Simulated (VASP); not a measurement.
# Cu (Fm-3m) in VASP: a series of runs, part 2 of 2

VASP 6.6.1. Earlier steps stand in the parts before.

## (3) Single point, PBEsol (11.09 Å³/atom)

This run uses another cell than the first one, of 11.09 Å³/atom.

INCAR reads:

```
SYSTEM = Cu
PREC = Accurate
ENCUT = 600
EDIFF = 1E-6
ISMEAR = -1
SIGMA = 0.15
LREAL = .FALSE.
LASPH = .TRUE.
NELM = 120
ALGO = Normal
ISIF = 2
LWAVE = .FALSE.
LCHARG = .FALSE.
GGA = PS
NBANDS = 12
GGA_COMPAT = .FALSE.
```

KPOINTS reads:

```
regular mesh
0
G
  20 20 20
  0 0 0
```

POSCAR reads:

```
Cu
1.0
    0.0000000000      1.7701348578      1.7701348578
    1.7701348578      0.0000000000      1.7701348578
    1.7701348578      1.7701348578      0.0000000000
Cu
1
Direct
    0.0000000000      0.0000000000      0.0000000000
```

Potentials or basis: VASP PAW PBE potentials, release 64 (Cu).

Started as:

```
cat potpaw_PBE.64/Cu/POTCAR > POTCAR
mpirun -np 1 vasp_std > vasp.out
```

Wall time 32 s (1 thread of Intel Xeon 8481C, shared host); peak memory 0.16 GiB.

The run converged. Its results:

| Quantity | Value |
| --- | --- |
| Free energy | -4.3162 eV |
| Pressure | 4.4 GPa |
| Band gap on the k mesh | zero (an odd number of electrons rules out a gap without spin polarisation) |

Levels at points of the mesh, in eV from the Fermi level:
| k point | band 2 | band 3 | band 4 | band 5 | band 6 | band 7 | band 8 | band 9 | band 10 | band 11 |
| --- | --- | --- | --- | --- | --- | --- | --- | --- | --- | --- |
| (0.00, 0.00, 0.00) | -3.24 | -3.24 | -3.24 | -2.32 | -2.32 | 23.07 | 26.18 | 26.18 | 26.18 | 28.72 |
| (0.50, 0.00, 0.00) | -3.28 | -3.28 | -1.70 | -1.70 | -1.24 | 4.05 | 21.54 | 23.00 | 23.00 | 25.94 |
| (0.50, 0.50, 0.00) | -4.78 | -1.72 | -1.54 | -1.54 | 1.40 | 7.53 | 13.51 | 13.51 | 18.20 | 21.29 |

Caveat: the cell stands under pressure; the PAW data sets were made with another functional, which shifts forces and pressure a little.

## (4) Single point, PBEsol

This run uses another cell than the first one, of 11.32 Å³/atom.

INCAR reads:

```
SYSTEM = Cu
ALGO = Normal ; EDIFF = 1E-6
ENCUT = 600 ; GGA = PS
GGA_COMPAT = .False. ; ISIF = 2
ISMEAR = -1 ; LASPH = .True.
LCHARG = .False. ; LREAL = .False.
LWAVE = .False. ; NBANDS = 12
NELM = 120 ; PREC = Accurate
SIGMA = 0.15
```

KPOINTS reads:

```
k-points
0
Gamma
  20 20 20
  0 0 0
```

POSCAR reads:

```
Cu
1.0
    0.0000000000      1.7820955913      1.7820955913
    1.7820955913      0.0000000000      1.7820955913
    1.7820955913      1.7820955913      0.0000000000
Cu
1
Direct
    0.0000000000      0.0000000000      0.0000000000
```

Started as:

```
cat potpaw_PBE.64/Cu/POTCAR > POTCAR
mpirun -np 1 vasp_std > vasp.out
```

It took 23 s on 1 thread of Intel Xeon 8481C, shared host; peak memory 0.16 GiB.

Results (log left out):

```
Free energy            : -4.3198 eV
Pressure               : 0.8 GPa
Band gap on the k mesh : zero (an odd number of electrons rules out a gap without spin polarisation)
```

Levels at points of the mesh, in eV from the Fermi level:
| k point | band 2 | band 3 | band 4 | band 5 | band 6 | band 7 | band 8 | band 9 | band 10 | band 11 |
| --- | --- | --- | --- | --- | --- | --- | --- | --- | --- | --- |
| (0.00, 0.00, 0.00) | -3.17 | -3.17 | -3.17 | -2.28 | -2.28 | 22.92 | 25.86 | 25.86 | 25.86 | 28.38 |
| (0.50, 0.00, 0.00) | -3.20 | -3.20 | -1.68 | -1.68 | -1.17 | 3.95 | 21.39 | 22.68 | 22.68 | 25.64 |
| (0.50, 0.50, 0.00) | -4.66 | -1.69 | -1.53 | -1.53 | 1.42 | 7.39 | 13.36 | 13.36 | 17.98 | 20.95 |

Caveat: the PAW data sets were made with another functional, which shifts forces and pressure a little.

## (5) Relaxation of cell and atoms, PBEsol

This run uses another cell than the first one, of 11.31 Å³/atom.

INCAR reads:

```
PREC     = Accurate       # precision mode
ENCUT    = 600            # plane-wave cutoff, eV
EDIFF    = 1E-7           # SCF threshold, eV
ISMEAR   = -1             # smearing method
SIGMA    = 0.15           # smearing width, eV
LREAL    = False          # projectors in reciprocal space
LASPH    = True           # aspherical terms in the spheres
NELM     = 120            # most SCF steps
ALGO     = Normal         # electronic algorithm
ISIF     = 3              # what is computed and relaxed
LWAVE    = False          # write WAVECAR
LCHARG   = False          # write CHGCAR
GGA      = PS             # functional
IBRION   = 2              # ionic algorithm
NSW      = 80             # ionic steps
EDIFFG   = -0.001         # ionic threshold
GGA_COMPAT= False        
NELMIN   = 4
```

KPOINTS reads:

```
Automatic mesh
0
Gamma
  20 20 20
```

POSCAR reads:

```
Cu
1.0
    0.0000000000      1.7818347466      1.7818347466
    1.7818347466      0.0000000000      1.7818347466
    1.7818347466      1.7818347466      0.0000000000
Cu
1
Direct
    0.0000000000      0.0000000000      0.0000000000
```

Potentials or basis: VASP PAW PBE potentials, release 64 (Cu).

Started as:

```
cat potpaw_PBE.64/Cu/POTCAR > POTCAR
mpirun -np 1 vasp_std > vasp.out
```

OUTCAR:

```text
PREC = Accurate
   ENCUT = 600
   EDIFF = 1E-7
   ISMEAR = -1
   LREAL = False
   LASPH = True
   NELM = 120
   ISIF = 3
   GGA = PS
   IBRION = 2
   NSW = 80
   EDIFFG = -0.001
   NELMIN = 4

 ion  position               nearest neighbor table
   1  0.000  0.000  0.000-

  LATTYP: Found a face centered cubic cell.
 ALAT       =     3.5636694932

  Lattice vectors:

 A1 = (   0.0000000000,   1.7818347466,   1.7818347466)
 A2 = (   1.7818347466,   0.0000000000,   1.7818347466)
 A3 = (   1.7818347466,   1.7818347466,   0.0000000000)

Analysis of symmetry for initial positions (statically):
=====================================================================
 Subroutine PRICEL returns:
[... 281 lines left out ...]

  energy without entropy =       -4.29852439  energy(sigma->0) =       -4.30924191

 E-fermi :   7.8820     XC(G=0): -13.1306

 val. band max:        7.8776334211   @ k =  -0.4500   0.1000   0.0000
 cond. band min:       7.8949500820   @ k =   0.4500   0.3500   0.0000
 fundamental gap:      0.0173166609
 Fermi energy:         7.8820162604

 k-point     1 :       0.0000    0.0000    0.0000
  band No.  band energies     occupation
      1      -1.8050      2.00000
      2       4.7276      2.00000
      3       4.7276      2.00000
      4       4.7276      2.00000
      5       5.6096      2.00000
      6       5.6096      2.00000
      7      30.7619      0.00000
      8      33.6713      0.00000
      9      33.6713      0.00000
[... 265 lines left out ...]
 k-point    24 :      -0.3500    0.0500    0.0000
  band No.  band energies     occupation
      1       2.0943      2.00000
      2       4.7571      2.00000
      3       4.8000      2.00000
      4       4.9084      2.00000
      5       5.9410      2.00000
      6       6.2345      1.99997
      7      15.3556      0.00000
      8      28.0681      0.00000
      9      30.4526      0.00000

 [... further k-points ...]
[... 5 lines left out ...]
  --------------------------------------------------------------------------------------
  -------------------------------------------------------------------------------------
  Total       -0.0003270     -0.0003270     -0.0003270      0.0000000      0.0000000     -0.0000000
  in kB       -0.0460707     -0.0460707     -0.0460707      0.0000000      0.0000000     -0.0000000
  external PRESSURE =      -0.0460707 kB  Pullay stress =       0.0000000 kB
[... 16 lines left out ...]
  FREE ENERGIE OF THE ION-ELECTRON SYSTEM (eV)
  ---------------------------------------------------
  free  energy   TOTEN  =        -4.3199594274 eV

  energy  without entropy=       -4.2985243894  energy(sigma->0) =       -4.30924191

 reached required accuracy - stopping structural energy minimisation
```

CONTCAR:

```text
Cu
   1.00000000000000
     0.0000000000000000    1.7848558088540873    1.7848558088540873
     1.7848558088540873   -0.0000000000000000    1.7848558088540873
     1.7848558088540873    1.7848558088540873    0.0000000000000000
  Cu
     1
Direct
     0.0000000000000000    0.0000000000000000    0.0000000000000000

  0.00000000E+00  0.00000000E+00  0.00000000E+00
```

Run time: 56 s. Hardware: 1 thread of Intel Xeon 8481C, shared host; peak memory 0.15 GiB.

Results:

- Free energy: -4.3200 eV
- Relaxed volume: 11.37 Å³/atom
- Relaxed cell: a = 2.524 Å, b = 2.524 Å, c = 2.524 Å, α = 60.00°, β = 60.00°, γ = 60.00°
- Space group after relaxing (to 0.1 Å): Fm-3m (No. 225)
- Energy gained by relaxing: 0.1 meV/atom
- Ionic steps: 4
- Pressure after relaxing: 0.0 GPa
- Band gap on the k mesh: zero (an odd number of electrons rules out a gap without spin polarisation)

The path:
```
step  energy change (eV)  largest force (eV/Å)  pressure (GPa)  volume (Å³)
   1              0.0000                0.0000            0.84        11.31
   2             -0.0001                0.0000           -0.58        11.41
   3             -0.0001                0.0000            0.02        11.37
   4             -0.0001                0.0000            0.00        11.37
```

Final structure:
```yaml
crystal:
  lattice:
    - [0.00000, 1.78486, 1.78486]
    - [1.78486, 0.00000, 1.78486]
    - [1.78486, 1.78486, 0.00000]
  atoms:
    - { symbol: Cu, position: [0.00000, 0.00000, 0.00000] }
```

Caveat: the PAW data sets were made with another functional, which shifts forces and pressure a little. Zero-point motion and thermal expansion aren't in these numbers.

## (6) Summary

```tsv
task	cell	gap on the mesh (eV)	pressure (GPa)
single point	a = 2.537 Å, angles 60.0°, 1 atom	none	-2.4
single point	a = 2.503 Å, angles 60.0°, 1 atom	none	4.4
single point	a = 2.520 Å, angles 60.0°, 1 atom	none	0.8
relaxation of cell and atoms	relaxed from a = 2.520 Å, angles 60.0°, 1 atom	none	0.0
```

Alike in all rows: level PBEsol; potentials or basis VASP PAW PBE potentials, release 64 (Cu); no spin polarisation; k mesh 20 × 20 × 20; cutoff (eV) 600; smearing fermi-dirac 0.15 eV.

Caveats: the PAW data sets were made with another functional, which shifts forces and pressure a little; the cell stands under pressure (at least some runs).

Total energies depend on the potentials used, so only differences within one code and one set of settings carry meaning.

The gap in the log of VASP goes by the Fermi energy; the results here count the filled bands.